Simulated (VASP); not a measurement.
Here is a VASP 6.6.1 calculation.

File INCAR:

```
SYSTEM = Au
PREC = Accurate
ENCUT = 500
EDIFF = 1E-7
ISMEAR = 0
SIGMA = 0.1
LREAL = .False.
LASPH = .True.
NELM = 120
ALGO = Normal
ISIF = 3
LWAVE = .False.
LCHARG = .False.
GGA = PE
IBRION = 2
NSW = 100
EDIFFG = -0.002
GGA_COMPAT = .False.
NELMIN = 4
```

File KPOINTS:

```
Automatic mesh
0
Gamma
  18 18 18
  0 0 0
```

Contents of POSCAR:

```
Au
1.0
    0.0000000000      2.0828567332      2.0828567332
    2.0828567332      0.0000000000      2.0828567332
    2.0828567332      2.0828567332      0.0000000000
Au
1
Direct
    0.0000000000      0.0000000000      0.0000000000
```

Potentials or basis: VASP PAW PBE potentials, release 64 (Au).

Launch:

```console
$ cat potpaw_PBE.64/Au/POTCAR > POTCAR
$ mpirun -np 1 vasp_std > vasp.out
```

Predict the band gap on the k mesh.

zero (an odd number of electrons rules out a gap without spin polarisation).

Predict the relaxed cell.

a = 2.938 Å, b = 2.938 Å, c = 2.938 Å, α = 60.00°, β = 60.00°, γ = 60.00°.

Predict the space group after relaxing (to 0.1 Å).

Fm-3m (No. 225).

What does it give for the relaxed volume?

17.94 Å³/atom.

Final structure:
```
Au
1.0
     0.00000    2.07777    2.07777
     2.07777    0.00000    2.07777
     2.07777    2.07777    0.00000
Au
1
Direct
  0.00000 0.00000 0.00000
```

Caveat: spin-orbit coupling is left out, which moves the levels of the heavy elements.

The PBE cell relaxation behind this took 80 s of wall time on one MPI rank of Intel Xeon (Emerald Rapids). The host was shared, so the time is rough.
